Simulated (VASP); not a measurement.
Write the native input for VASP 6.6.1 that does the following.

```yaml
Task: single point
Functional: PBEsol
Potentials_or_basis: VASP PAW PBE potentials, release 64 (Cr_pv)
Cutoff: 400 eV
k_mesh: 16 × 16 × 1
Occupations: methfessel-paxton, width 0.1 eV
Spin: no spin polarisation
Dipole_correction: yes
Further_INCAR_settings: ALGO = Normal; EDIFF = 1e-06; NBANDS = 51; NELMDL = -8
```

The structure of Cr lies in POSCAR:

```
Cr
1.0
    2.8800000000      0.0000000000      0.0000000000
    1.4400000000      2.0364675300      0.0000000000
    0.0000000000      0.0000000000     28.2188051790
Cr
7
Direct
    0.0000000000      0.0000000000      0.2959718355
    0.5000000000      0.0000000000      0.3610801780
    0.0000000000      0.0000000000      0.4310081624
    0.5000000000      0.0000000000      0.4999999995
    0.0000000000      0.0000000000      0.5689918363
    0.5000000000      0.0000000000      0.6389198135
    0.0000000000      0.0000000000      0.7040281749
```

The input as run:

INCAR

```
SYSTEM = Cr
ALGO = Normal
DIPOL = 0.5 0.5 0.500
EDIFF = 1E-6
ENCUT = 400
GGA = PS
GGA_COMPAT = .False.
IDIPOL = 3
ISIF = 2
ISMEAR = 1
LASPH = .True.
LCHARG = .False.
LDIPOL = .True.
LREAL = .False.
LWAVE = .False.
NBANDS = 51
NELM = 120
NELMDL = -8
PREC = Accurate
SIGMA = 0.1
```

KPOINTS

```
k-points
0
Gamma
  16 16 1
  0 0 0
```

Potentials or basis: VASP PAW PBE potentials, release 64 (Cr_pv).

The run is started by

```bash
$ cat potpaw_PBE.64/Cr_pv/POTCAR > POTCAR
$ mpirun -np 1 vasp_std > vasp.out
```

Results of the run:

```json
{"Largest force": "0.014 eV/Å", "Band gap on the k mesh": "zero (bands 42 and 43 overlap by 1.50 eV)"}
```

Caveat: the PAW data sets were made with another functional, which shifts forces and pressure a little; the run has no spin polarisation.

It took 31 min on 1 thread of Intel Xeon 8259CL, with other jobs on the host, peak memory 0.43 GiB.
